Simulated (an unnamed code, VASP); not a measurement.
**Ti2W3N5 in VASP and in the unnamed code**

```
Ti W N
1.0
     2.87749    0.00000    0.00000
    -1.43874    2.49198    0.00000
     0.00000    0.00000   14.06904
Ti W N
2 3 5
Direct
  0.33333 0.66667 0.19936
  0.33333 0.66667 0.80064
  0.33333 0.66667 0.00000
  0.33333 0.66667 0.39812
  0.33333 0.66667 0.60188
  0.00000 0.00000 0.90300
  0.00000 0.00000 0.09700
  0.00000 0.00000 0.30220
  0.00000 0.00000 0.50000
  0.00000 0.00000 0.69780
```

Alike in both runs: functional PBE; k mesh 18 × 18 × 4; occupations gaussian, width 0.1 eV; no spin polarisation.

The unnamed code relaxed the structure, and its values are those at the end. VASP's run is a single point on that final structure, the one shown.

|  | VASP | unnamed code |
| --- | --- | --- |
| version | VASP 6.6.1 | unnamed code |
| potentials or method | VASP PAW PBE potentials, release 64 (Ti_sv, W_sv, N), cutoff 600 eV | scalar-relativistic, plane waves, PAW |
| valence electrons in the cell | 91 | 91 |

The unnamed code gave:

```
gap on the k mesh at the Fermi level (eV) : none
pressure (GPa)                            : 0.0
rms of the force components (eV/Å)        : 0.001
```

Problem. Which values does VASP return?

Solution. gap on the k mesh at the Fermi level (eV): none; pressure (GPa): 1.1; rms of the force components (eV/Å): 0.021.

A gap of «none» marks a metal or a gap that the smearing closes.

Neither program's run includes spin-orbit coupling.

Cost of the runs:

|  | VASP | unnamed code |
| --- | --- | --- |
| wall time | not given | 5.9 min |
| run on | 1 core | 1 thread |
| processor | Intel Xeon Platinum 8259CL (Skylake/Cascade Lake) | AMD EPYC (Zen 3) |
| launch command | `mpirun -np 1 vasp_std > vasp.out` | `dft run input.yaml --threads 1 --pin off --max-ram 2560MiB --backend cpu --events-out ev --progress --plain --runs-dir out` |

Each time is that of a single run on a host shared with other jobs, which can slow it. The unnamed code's time covers its whole relaxation, of 4 steps. The unnamed code was a development build.
